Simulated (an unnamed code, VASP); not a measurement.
## One calculation of NaCl, two programs

Contents of INCAR:

```
PREC     = Accurate       # precision mode
ENCUT    = 500            # plane-wave cutoff, eV
EDIFF    = 1E-6           # SCF threshold, eV
ISMEAR   = 0              # smearing method
SIGMA    = 0.1            # smearing width, eV
LREAL    = F              # projectors in reciprocal space
LASPH    = T              # aspherical terms in the spheres
NELM     = 120            # most SCF steps
ALGO     = Normal         # electronic algorithm
ISIF     = 2              # what is computed and relaxed
LWAVE    = F              # write WAVECAR
LCHARG   = F              # write CHGCAR
GGA      = PE             # functional
NBANDS   = 14             # bands
GGA_COMPAT= F
```

KPOINTS

```
regular mesh
0
Gamma
  6 6 6
```

File POSCAR:

```
NaCl
1.0
    0.0000000000      3.0168016852      3.0168016852
    3.0168016852      0.0000000000      3.0168016852
    3.0168016852      3.0168016852      0.0000000000
Na Cl
1 1
Direct
    0.0000000000      0.0000000000      0.0000000000
    0.5000000000      0.5000000000      0.5000000000
```

Input for the unnamed code:

```yaml
crystal:
  lattice:
    - [0.0, 3.0168016852, 3.0168016852]
    - [3.0168016852, 0.0, 3.0168016852]
    - [3.0168016852, 3.0168016852, 0.0]
  atoms:
    - { symbol: Na, position: [0.0, 0.0, 0.0] }
    - { symbol: Cl, position: [0.5, 0.5, 0.5] }
basis:
  ecutwfc: 420
kpoints:
  mp_grid: { grid: [6, 6, 6] }
hamiltonian:
  xc: pbe
scf:
  occupations: { method: gaussian, width: 0.1 }
output:
  forces: true
  stress: true
  eigenvalues: true
```

Alike in both runs: task single point; functional PBE; k mesh 6 × 6 × 6; occupations gaussian, width 0.1 eV; no spin polarisation.

```csv
,VASP,unnamed code
version,VASP 6.6.1,unnamed code
potentials or method,"VASP PAW PBE potentials, release 64 (Na_pv, Cl), cutoff 500 eV","scalar-relativistic, plane waves, PAW"
valence electrons in the cell,14,16
```

|  | VASP | unnamed code | unnamed code less VASP |
| --- | --- | --- | --- |
| gap on the k mesh at the Fermi level (eV) | 4.42 | 4.42 | +0.001 |
| least direct gap on the mesh (eV) | 4.42 | 4.42 | +0.001 |
| pressure (GPa) | -2.8 | -2.7 | +0.05 |

VASP's potentials hold 14 valence electrons a cell and the unnamed code's 16, so a difference there can come from the potentials and not from the codes.

Cost of the runs:

|  | unnamed code | VASP |
| --- | --- | --- |
| wall time | 0.88 s | not given |
| run on | 1 thread | 1 core |
| processor | AMD EPYC 7R43 (Zen 3) | Intel Xeon Platinum 8488C (Sapphire Rapids) |
| launch command | `dft run input.yaml --threads 1 --pin off --max-ram 2560MiB --backend cpu --events-out ev --progress --plain --runs-dir out` | `mpirun -np 1 vasp_std > vasp.out` |

Each time is that of a single run on a host shared with other jobs, which can slow it. A time includes anything else that the run computed. The unnamed code was a development build. These times show the scale of the cost.
